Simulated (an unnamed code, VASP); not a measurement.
# Ni: VASP beside the unnamed code

```xyz
4
Lattice="2.4880 0.0000 0.0000 0.0000 3.5186 0.0000 0.0000 0.0000 19.7321" Properties=species:S:1:pos:R:3 pbc="T T T"
Ni    0.6220    0.8797    8.0000
Ni    1.8660    2.6390    9.2440
Ni    0.6220    0.8797   10.4881
Ni    1.8660    2.6390   11.7321
```

Alike in both runs: task single point; functional PBE; k mesh 15 × 10 × 1; occupations fermi-dirac, width 0.05 eV; collinear spin.

```csv
,VASP,unnamed code
version,VASP 6.6.1,unnamed code
potentials or method,"VASP PAW PBE potentials, release 64 (Ni)","PAW with the unnamed code's default frozen-core files, scalar-relativistic"
plane-wave cutoff (eV),520,420
valence electrons in the cell,40,72
```

The unnamed code gave:

| Property | Result |
| --- | --- |
| rms of the force components (eV/Å) | 0.262 |
| net moment per atom (μB) | 0.71 |
| size of the moment on the site where the two differ most (μB) | 0.72 |

Problem. What did VASP give for the same quantities?

Solution. rms of the force components (eV/Å): 0.256; net moment per atom (μB): 0.71; size of the moment on the site where the two differ most (μB): 0.68.

Site moments also hang on the region over which each program counts them. Atom by atom the forces differ by 0.007 eV/Å (rms over components). VASP's potentials hold 40 valence electrons a cell and the unnamed code's 72, so a difference there can come from the potentials and not from the codes.

Cost of the runs:

- unnamed code: 41 s of wall time on 2 threads of an Intel Xeon Platinum 8488C (Sapphire Rapids), started by `dft run input.yaml --threads 2 --pin off --max-ram 6144MiB --backend cpu --events-out ev --progress --plain --runs-dir out`.

Each run was timed once on a host shared with other jobs, which can slow it. A run may also have computed things that aren't shown. The unnamed code was a development build.
